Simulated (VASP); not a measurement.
Crystal: Sr.

```
CELL_PARAMETERS angstrom
-2.43500 2.43500 2.43500
2.43500 -2.43500 2.43500
2.43500 2.43500 -2.43500
ATOMIC_POSITIONS crystal
Sr 0.00000 0.00000 0.00000
```

This isn't the form of Sr at room conditions, which is fcc.

* Program: VASP 6.6.1
* Task: relaxation of cell and atoms
* Functional: PBEsol
* Potentials or basis: VASP PAW PBE potentials, release 64 (Sr_sv)
* Cutoff: 500 eV
* k mesh: 14 × 14 × 14
* Occupations: fermi-dirac, width 0.05 eV
* Spin: no spin polarisation

At the start: pressure -1.2 GPa; volume 57.75 Å³/atom.

**Question.** Where does the relaxation end?

**Answer.** Over 4 steps the energy falls by 27.8 meV/atom and the volume is 51.14 Å³/atom (-11.5 %); space group Im-3m (No. 229, to 0.1 Å) before and after.

The path:
```tsv
step	energy change (eV)	largest force (eV/Å)	pressure (GPa)	volume (Å³)
1	0.0000	0.0000	-1.23	57.75
2	-0.0216	0.0000	-0.64	54.12
3	-0.0277	0.0000	-0.08	51.50
4	-0.0278	0.0000	0.00	51.14
```

Final structure:
```yaml
crystal:
  lattice:
    - [-2.33827, 2.33827, 2.33827]
    - [2.33827, -2.33827, 2.33827]
    - [2.33827, 2.33827, -2.33827]
  atoms:
    - { symbol: Sr, position: [0.00000, 0.00000, 0.00000] }
```

Caveat: the PAW data sets were made with another functional, which shifts forces and pressure a little.

Run time: the PBEsol cell relaxation behind this took 97 s of wall time on one MPI rank of Intel Xeon Platinum 8259CL (Skylake/Cascade Lake). Launch command: `mpirun -np 1 vasp_std > vasp.out`. The host was shared, so the time is rough.
